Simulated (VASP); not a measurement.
# Ga2S (C222) in VASP: notebook, part 2 of 2

VASP 6.6.1.

## 5. Single point, PBE

File INCAR:

```
SYSTEM = Ga2S
PREC     = Accurate       ! precision mode
ENCUT    = 520            ! plane-wave cutoff, eV
EDIFF    = 1E-6           ! SCF threshold, eV
ISMEAR   = 0              ! smearing method
SIGMA    = 0.15           ! smearing width, eV
LREAL    = .False.        ! projectors in reciprocal space
LASPH    = .True.         ! aspherical terms in the spheres
NELM     = 80             ! most SCF steps
ALGO     = Normal         ! electronic algorithm
ISIF     = 2              ! what is computed and relaxed
LWAVE    = .False.        ! write WAVECAR
LCHARG   = .False.        ! write CHGCAR
GGA      = PE             ! functional
NBANDS   = 23             ! bands
```

File KPOINTS:

```
regular mesh
0
Gamma
  4 4 3
  0 0 0
```

File POSCAR:

```
Ga2S
1.0
    2.1572887648     -3.1444265141      0.0000000000
    2.1572887648      3.1444265141      0.0000000000
    0.0000000000      0.0000000000      4.6043535555
Ga S
2 1
Direct
    0.0000000000      0.5000000000      0.3528412100
    0.5000000000      0.0000000000      0.6471587900
    0.0000000000      0.0000000000      0.0000000000
```

Potentials or basis: VASP PAW PBE potentials, release 64 (Ga_d, S).

Command:

```bash
$ cat potpaw_PBE.64/Ga_d/POTCAR potpaw_PBE.64/S/POTCAR > POTCAR
$ mpirun -np 1 vasp_std > vasp.out
```

OUTCAR:

```text
SYSTEM = Ga2S
   PREC = Accurate
   ENCUT = 520
   EDIFF = 1E-6
   ISMEAR = 0
   LREAL = .False.
   LASPH = .True.
   NELM = 80
   ISIF = 2
   GGA = PE

 ion  position               nearest neighbor table
   1  0.000  0.500  0.353-   3 2.50   3 2.50   2 2.55   2 2.55
   2  0.500  0.000  0.647-   3 2.50   3 2.50   1 2.55   1 2.55
   3  0.000  0.000  0.000-   1 2.50   2 2.50   1 2.50   2 2.50

  LATTYP: Found a base centered orthorhombic cell.
 ALAT       =     4.3145775296
 B/A-ratio  =     1.4575825756
 C/A-ratio  =     1.0671620857

  Lattice vectors:
[... 542 lines left out ...]

  FORCE on cell =-STRESS in cart. coord.  units (eV):
  Direction    XX          YY          ZZ          XY          YZ          ZX
  --------------------------------------------------------------------------------------
  -------------------------------------------------------------------------------------
  Total        0.2494384      0.0997528      0.0943157      0.0000000      0.0000000      0.0000000
  in kB        6.3977232      2.5585110      2.4190574      0.0000000      0.0000000      0.0000000
  external PRESSURE =       3.7917639 kB  Pullay stress =       0.0000000 kB

 VOLUME and BASIS-vectors are now :
 -----------------------------------------------------------------------------
  energy-cutoff  :      520.00
  volume of cell :       62.47
      direct lattice vectors                 reciprocal lattice vectors
     2.157288765 -3.144426514  0.000000000     0.231772403 -0.159011507  0.000000000
     2.157288765  3.144426514  0.000000000     0.231772403  0.159011507  0.000000000
     0.000000000  0.000000000  4.604353556     0.000000000  0.000000000  0.217185754

 POSITION                                       TOTAL-FORCE (eV/Angst)
 -----------------------------------------------------------------------------------
      1.07864      1.57221      1.62461        -0.000000      0.000000      0.039051
      1.07864     -1.57221      2.97975         0.000000      0.000000     -0.039051
      0.00000      0.00000      0.00000         0.000000      0.000000      0.000000
 -----------------------------------------------------------------------------------
    total drift:                                0.000000      0.000000     -0.000000

  FREE ENERGIE OF THE ION-ELECTRON SYSTEM (eV)
  ---------------------------------------------------
  free  energy   TOTEN  =       -10.6616999376 eV

  energy  without entropy=      -10.6477459563  energy(sigma->0) =      -10.65472295
```

OSZICAR:

```text
N       E                     dE             d eps       ncg     rms          rms(c)
DAV:   1     0.207450666565E+03    0.20745E+03   -0.15483E+04   651   0.225E+03
DAV:   2     0.128897316576E+02   -0.19456E+03   -0.18362E+03   686   0.466E+02
DAV:   3    -0.101064536853E+02   -0.22996E+02   -0.22341E+02   749   0.117E+02
DAV:   4    -0.108610339331E+02   -0.75458E+00   -0.75329E+00   773   0.225E+01
DAV:   5    -0.108827777014E+02   -0.21744E-01   -0.21738E-01   802   0.336E+00    0.688E+00
DAV:   6    -0.106831307371E+02    0.19965E+00   -0.26626E-01   918   0.959E+00    0.438E+00
DAV:   7    -0.106612970552E+02    0.21834E-01   -0.13849E-01   851   0.273E+00    0.142E+00
DAV:   8    -0.106614884466E+02   -0.19139E-03   -0.15418E-02   812   0.131E+00    0.322E-01
DAV:   9    -0.106617091775E+02   -0.22073E-03   -0.24540E-03   864   0.511E-01    0.126E-01
DAV:  10    -0.106616655079E+02    0.43670E-04   -0.31285E-04   812   0.164E-01    0.266E-02
DAV:  11    -0.106616982939E+02   -0.32786E-04   -0.55313E-05   765   0.683E-02    0.239E-02
DAV:  12    -0.106616993951E+02   -0.11012E-05   -0.73470E-06   833   0.284E-02    0.135E-02
DAV:  13    -0.106616999376E+02   -0.54252E-06   -0.15968E-06   601   0.988E-03
   1 F= -.10661700E+02 E0= -.10654723E+02  d E =-.139540E-01
```

stdout:

```text
POSCAR found type information on POSCAR GaS
 POSCAR found :  2 types and       3 ions
 scaLAPACK will be used
 LDA part: xc-table for (Slater+PW92), standard interpolation
 POSCAR, INCAR and KPOINTS ok, starting setup
 FFT: planning ... GRIDC
 FFT: planning ... GRID_SOFT
 FFT: planning ... GRID
 WAVECAR not read
 entering main loop
```

Run time: 12 s. Hardware: 1 thread of AMD EPYC 9R45 (Zen 5), shared host; peak memory 0.14 GiB.

What came out:

- Free energy: -10.6617 eV
- Pressure: 0.4 GPa
- Largest force: 0.039 eV/Å
- Band gap on the k mesh: zero (bands 16 and 17 overlap by 1.93 eV)

Forces on the atoms (eV/Å):
```
Ga   0.000  0.000  0.039
Ga   0.000  0.000 -0.039
S    0.000  0.000  0.000
```

Stress tensor (GPa, compression positive):
```
0.64 0.00 0.00
0.00 0.26 0.00
0.00 0.00 0.24
```

Levels at points of the mesh, in eV from the Fermi level:
| k point | band 14 | band 15 | band 16 | band 17 | band 18 | band 19 |
| --- | --- | --- | --- | --- | --- | --- |
| (0.00, 0.00, 0.00) | -3.56 | -3.09 | 1.39 | 1.79 | 1.80 | 5.10 |
| (0.50, 0.00, 0.00) | -4.25 | -3.47 | -2.19 | 0.61 | 1.60 | 3.93 |
| (0.50, 0.50, 0.00) | -4.09 | -2.64 | -2.27 | -0.54 | 0.16 | 2.52 |

Caveat: the k points lie up to 0.45 Å⁻¹ apart, too coarse for converged energies and pressures of a metal.

## 6. Relaxation of cell and atoms, PBE

This run uses another cell than the first one, of 19.04 Å³/atom.

File INCAR:

```
ALGO = Normal ; EDIFF = 1E-6
EDIFFG = -0.08 ; ENCUT = 600
GGA = PE ; IBRION = 2
ISIF = 3 ; ISMEAR = 0
LASPH = T ; LCHARG = F
LREAL = F ; LWAVE = F
NELM = 100 ; NSW = 36
PREC = Accurate ; SIGMA = 0.15
```

File KPOINTS:

```
k-points
0
Gamma
  4 4 3
```

File POSCAR:

```
Ga2S
1.0
    1.9567095600     -2.6970585800      0.0000000000
    1.9567095600      2.6970585800      0.0000000000
    0.0000000000      0.0000000000      5.4118944500
Ga S
2 1
Direct
    0.0000000000      0.5000000000      0.2645697600
    0.5000000000      0.0000000000      0.7354302400
    0.0000000000      0.0000000000      0.0000000000
```

Potentials or basis: VASP PAW PBE potentials, release 64 (Ga_d, S).

Command:

```bash
$ cat potpaw_PBE.64/Ga_d/POTCAR potpaw_PBE.64/S/POTCAR > POTCAR
$ mpirun -np 1 vasp_std > vasp.out
```

OUTCAR:

```text
EDIFF = 1E-6
   EDIFFG = -0.08
   ENCUT = 600
   GGA = PE
   IBRION = 2
   ISIF = 3
   ISMEAR = 0
   LASPH = T
   LREAL = F
   NELM = 100
   NSW = 36
   PREC = Accurate

 ion  position               nearest neighbor table
   1  0.000  0.500  0.265-   3 2.20   3 2.20
   2  0.500  0.000  0.735-   3 2.20   3 2.20
   3  0.000  0.000  0.000-   1 2.20   2 2.20   1 2.20   2 2.20

  LATTYP: Found a base centered orthorhombic cell.
 ALAT       =     3.9134191200
 B/A-ratio  =     1.3783642883
 C/A-ratio  =     1.3829069374

  Lattice vectors:

 A1 = (   1.9567095600,  -2.6970585800,   0.0000000000)
 A2 = (   1.9567095600,   2.6970585800,   0.0000000000)
 A3 = (   0.0000000000,   0.0000000000,   5.4118944500)

[... 174 lines left out ...]
  -------------------------------------------------------------------------------------
  Total        5.0112976      7.2691932      9.2339500      0.0000000      0.0000000      0.0000000
  in kB      140.5609613    203.8922568    259.0013569      0.0000000      0.0000000      0.0000000
  external PRESSURE =     201.1515250 kB  Pullay stress =       0.0000000 kB
[... 753 lines left out ...]
     19       7.3932      0.00000
     20       9.0743      0.00000

[... ionic steps 4 to 16 ...]

--------------------------------------- Ionic step       17  -------------------------------------------

 number of electron      32.0000013 magnetization

------------------------ aborting loop because EDIFF is reached ----------------------------------------
[... 69 lines left out ...]
--------------------------------------- Ionic step       19  -------------------------------------------

 number of electron      31.9999983 magnetization

 Free energy of the ion-electron system (eV)
  ---------------------------------------------------
  ext. energy  EPLUGINS =         0.00000000
  ---------------------------------------------------
  free energy    TOTEN  =       -10.66648635 eV

  energy without entropy =      -10.65465185  energy(sigma->0) =      -10.66056910

 E-fermi :   4.8740     XC(G=0):  -9.9554

 val. band max:        4.7852071048   @ k =  -0.2500   0.2500   0.3333
 cond. band min:       4.9488626599   @ k =   0.5000   0.2500   0.0000
 fundamental gap:      0.1636555550
 Fermi energy:         4.8739698931
[... 350 lines left out ...]
  FREE ENERGIE OF THE ION-ELECTRON SYSTEM (eV)
  ---------------------------------------------------
  free  energy   TOTEN  =       -10.6664863472 eV

  energy  without entropy=      -10.6546518514  energy(sigma->0) =      -10.66056910

 reached required accuracy - stopping structural energy minimisation
```

CONTCAR:

```text
Ga2S
   1.00000000000000
     2.2334686730864850   -3.1079429443729580    0.0000000000000000
     2.2334686730864850    3.1079429443729580    0.0000000000000000
     0.0000000000000000    0.0000000000000000    4.5645364289237547
  Ga              S
     2     1
Direct
     0.0000000000000000    0.5000000000000000    0.3569208945500966
     0.5000000000000000    0.0000000000000000    0.6430791054499034
     0.0000000000000000    1.0000000000000000    0.0000000000000000

  0.00000000E+00  0.00000000E+00  0.00000000E+00
  0.00000000E+00  0.00000000E+00  0.00000000E+00
  0.00000000E+00  0.00000000E+00  0.00000000E+00
```

Run time: 2.7 min. Hardware: 1 thread of AMD EPYC 9R45 (Zen 5), shared host; peak memory 0.17 GiB.

What came out:

- Free energy: -10.6665 eV
- Relaxed volume: 21.12 Å³/atom
- Relaxed cell: a = 3.827 Å, b = 3.827 Å, c = 4.565 Å, α = 90.00°, β = 90.00°, γ = 108.60°
- Space group after relaxing (to 0.1 Å): C222 (No. 21)
- Energy gained by relaxing: 555.7 meV/atom
- Ionic steps: 19
- Pressure after relaxing: 0.0 GPa
- Largest force after relaxing: 0.061 eV/Å
- Band gap on the k mesh: zero (bands 16 and 17 overlap by 1.66 eV)

Forces in eV/Å, atoms in the order of the input:
```
Ga   0.000  0.000  0.061
Ga   0.000  0.000 -0.061
S    0.000  0.000  0.000
```

Step by step:
| step | energy change (eV) | largest force (eV/Å) | pressure (GPa) | volume (Å³) |
| --- | --- | --- | --- | --- |
| 1 | 0.0000 | 4.2055 | 20.12 | 57.12 |
| 2 | -1.1466 | 0.6589 | -3.80 | 79.18 |
| 3 | -1.3076 | 0.3028 | -0.74 | 71.75 |
| 4 | -1.3077 | 0.3532 | -0.59 | 71.44 |
| 5 | -1.3413 | 0.4138 | -0.72 | 70.75 |
| 6 | -1.4369 | 0.5409 | -0.47 | 68.59 |
| 7 | -1.5297 | 0.8202 | 1.53 | 63.85 |
| 8 | -1.5533 | 0.7376 | 1.13 | 63.82 |
| 9 | -1.6126 | 0.4672 | 0.46 | 63.69 |
| 10 | -1.6578 | 0.1757 | -0.39 | 63.33 |
| 11 | -1.6592 | 0.0529 | -0.52 | 63.41 |
| 12 | -1.6593 | 0.0752 | -0.31 | 63.39 |
| 13 | -1.6609 | 0.0964 | -0.20 | 63.19 |
| 14 | -1.6614 | 0.1111 | -0.10 | 63.07 |
| 15 | -1.6615 | 0.1411 | 0.14 | 62.81 |
| 16 | -1.6616 | 0.1254 | 0.03 | 62.94 |
| 17 | -1.6636 | 0.0757 | 0.12 | 62.93 |
| 18 | -1.6658 | 0.0491 | 0.42 | 62.91 |
| 19 | -1.6672 | 0.0608 | 0.04 | 63.37 |

Final structure:
```xyz
3
Lattice="2.2335 -3.1079 0.0000 2.2335 3.1079 0.0000 0.0000 0.0000 4.5645" Properties=species:S:1:pos:R:3 pbc="T T T"
Ga    1.1167    1.5540    1.6292
Ga    1.1167   -1.5540    2.9354
S     2.2335    3.1079    0.0000
```

Levels at points of the mesh, in eV from the Fermi level:
```tsv
k point	band 12	band 13	band 14	band 15	band 16	band 17	band 18	band 19	band 20
(0.00, 0.00, 0.00)	-6.96	-5.75	-3.44	-3.04	1.20	1.93	1.96	5.15	5.34
(0.50, 0.00, 0.00)	-7.74	-5.12	-4.06	-3.24	-1.96	0.84	1.82	4.13	4.22
(0.50, 0.50, 0.00)	-8.02	-5.15	-3.86	-2.24	-2.23	-0.46	0.45	2.30	4.65
```

Caveat: the k points lie up to 0.46 Å⁻¹ apart in the final cell, too coarse for converged energies and pressures of a metal; a cell axis changed by over 15 % at a fixed basis, so the end point is rough; the relaxation stopped at a loose force limit of 0.08 eV/Å, so its end isn't a converged minimum.

## 7. Single point, PBE

File INCAR:

```
PREC = Accurate
ENCUT = 500
EDIFF = 1E-6
ISMEAR = 0
SIGMA = 0.1
LREAL = False
LASPH = True
NELM = 120
ALGO = Normal
ISIF = 2
LWAVE = False
LCHARG = False
GGA = PE
NBANDS = 23
GGA_COMPAT = False
```

File KPOINTS:

```
regular mesh
0
Gamma
  6 6 4
```

File POSCAR:

```
Ga2S
1.0
    2.1572887648     -3.1444265141      0.0000000000
    2.1572887648      3.1444265141      0.0000000000
    0.0000000000      0.0000000000      4.6043535555
Ga S
2 1
Direct
    0.0000000000      0.5000000000      0.3528412100
    0.5000000000      0.0000000000      0.6471587900
    0.0000000000      0.0000000000      0.0000000000
```

Potentials or basis: VASP PAW PBE potentials, release 64 (Ga_d, S).

Command:

```bash
$ cat potpaw_PBE.64/Ga_d/POTCAR potpaw_PBE.64/S/POTCAR > POTCAR
$ mpirun -np 1 vasp_std > vasp.out
```

OUTCAR:

```text
PREC = Accurate
   ENCUT = 500
   EDIFF = 1E-6
   ISMEAR = 0
   LREAL = False
   LASPH = True
   NELM = 120
   ISIF = 2
   GGA = PE

 ion  position               nearest neighbor table
   1  0.000  0.500  0.353-   3 2.50   3 2.50   2 2.55   2 2.55
   2  0.500  0.000  0.647-   3 2.50   3 2.50   1 2.55   1 2.55
   3  0.000  0.000  0.000-   1 2.50   2 2.50   1 2.50   2 2.50

  LATTYP: Found a base centered orthorhombic cell.
 ALAT       =     4.3145775296
 B/A-ratio  =     1.4575825756
 C/A-ratio  =     1.0671620857

  Lattice vectors:

 A1 = (   2.1572887648,  -3.1444265141,   0.0000000000)
 A2 = (   2.1572887648,   3.1444265141,   0.0000000000)
 A3 = (   0.0000000000,   0.0000000000,   4.6043535555)

Analysis of symmetry for initial positions (statically):
=====================================================================
 Subroutine PRICEL returns:
 Original cell was already a primitive cell.

 Routine SETGRP: Setting up the symmetry group for a
 base centered orthorhombic supercell.

 Subroutine GETGRP returns: Found  4 space group operations
 (whereof  4 operations were pure point group operations)
[... 165 lines left out ...]

 E-fermi :   5.2432     XC(G=0): -10.0226

 val. band max:        5.2020263422   @ k =  -0.1667   0.1667   0.2500
 cond. band min:       5.2891638751   @ k =  -0.3333   0.3333   0.5000
 fundamental gap:      0.0871375329
 Fermi energy:         5.2432384659

 k-point     1 :       0.0000    0.0000    0.0000
  band No.  band energies     occupation
      1     -10.3899      2.00000
      2     -10.2943      2.00000
      3     -10.2610      2.00000
      4     -10.1984      2.00000
      5     -10.1522      2.00000
      6     -10.1260      2.00000
[... 613 lines left out ...]
     22      12.6951      0.00000
     23      14.3623      0.00000

 [... further k-points ...]

------------------------ aborting loop because EDIFF is reached ----------------------------------------

  FORCE on cell =-STRESS in cart. coord.  units (eV):
  Direction    XX          YY          ZZ          XY          YZ          ZX
  --------------------------------------------------------------------------------------
  -------------------------------------------------------------------------------------
  Total        0.7238971      0.0704704      0.2948399      0.0000000      0.0000000      0.0000000
  in kB       18.5668832      1.8074618      7.5622061      0.0000000      0.0000000      0.0000000
  external PRESSURE =       9.3121837 kB  Pullay stress =       0.0000000 kB

 VOLUME and BASIS-vectors are now :
 -----------------------------------------------------------------------------
  energy-cutoff  :      500.00
  volume of cell :       62.47
      direct lattice vectors                 reciprocal lattice vectors
     2.157288765 -3.144426514  0.000000000     0.231772403 -0.159011507  0.000000000
     2.157288765  3.144426514  0.000000000     0.231772403  0.159011507  0.000000000
     0.000000000  0.000000000  4.604353556     0.000000000  0.000000000  0.217185754

 POSITION                                       TOTAL-FORCE (eV/Angst)
 -----------------------------------------------------------------------------------
      1.07864      1.57221      1.62461         0.000000      0.000000      0.059312
      1.07864     -1.57221      2.97975        -0.000000      0.000000     -0.059312
      0.00000      0.00000      0.00000         0.000000      0.000000      0.000000
 -----------------------------------------------------------------------------------
    total drift:                                0.000000      0.000000     -0.000000

  FREE ENERGIE OF THE ION-ELECTRON SYSTEM (eV)
  ---------------------------------------------------
  free  energy   TOTEN  =       -10.6802842012 eV

  energy  without entropy=      -10.6763577384  energy(sigma->0) =      -10.67832097
```

Run time: 44 s. Hardware: 1 thread of Intel Xeon 8481C, shared host; peak memory 0.2 GiB.

Results:

* Free energy: -10.6803 eV
* Pressure: 0.9 GPa
* Largest force: 0.059 eV/Å
* Band gap on the k mesh: zero (bands 16 and 17 overlap by 2.11 eV)

Forces in eV/Å, atoms in the order of the input:
```
Ga   0.000  0.000  0.059
Ga   0.000  0.000 -0.059
S    0.000  0.000  0.000
```

Stress tensor (GPa, compression positive):
```
1.86 0.00 0.00
0.00 0.18 0.00
0.00 0.00 0.76
```

## 8. Summary

| task | cell | k mesh | cutoff (eV) | smearing | gap on the mesh (eV) | pressure (GPa) | largest force (eV/Å) |
| --- | --- | --- | --- | --- | --- | --- | --- |
| single point | a = 3.813, b = 3.813, c = 4.604 Å, angles 90.0, 90.0, 111.1°, 3 atoms, atomic positions A | 4 × 4 × 3 | 520 | gaussian 0.15 eV | none | 0.4 | 0.04 |
| relaxation of cell and atoms | relaxed from a = 3.332, b = 3.332, c = 5.412 Å, angles 90.0, 90.0, 108.1°, 3 atoms, atomic positions B | 4 × 4 × 3 | 600 | gaussian 0.15 eV | none | 0.0 | 0.06 |
| single point | a = 3.727, b = 3.727, c = 4.762 Å, angles 90.0, 90.0, 107.9°, 3 atoms, atomic positions C | 10 × 10 × 8 | 520 | gaussian 0.1 eV | none | 0.1 | 0.01 |
| single point | a = 3.813, b = 3.813, c = 4.604 Å, angles 90.0, 90.0, 111.1°, 3 atoms, atomic positions A | 6 × 6 × 4 | 500 | gaussian 0.1 eV | none | 0.9 | 0.06 |

Alike in all rows: level PBE; potentials or basis VASP PAW PBE potentials, release 64 (Ga_d, S); no spin polarisation.

Caveats: some runs use coarse meshes; a cell axis changed by over 15 % at a fixed basis, so the end point is rough (at least some runs); the relaxation stopped at a loose force limit of 0.08 eV/Å, so its end isn't a converged minimum (at least some runs).

Total energies depend on the potentials used, so only differences within one code and one set of settings carry meaning.

The gap in the log of VASP goes by the Fermi energy; the results here count the filled bands.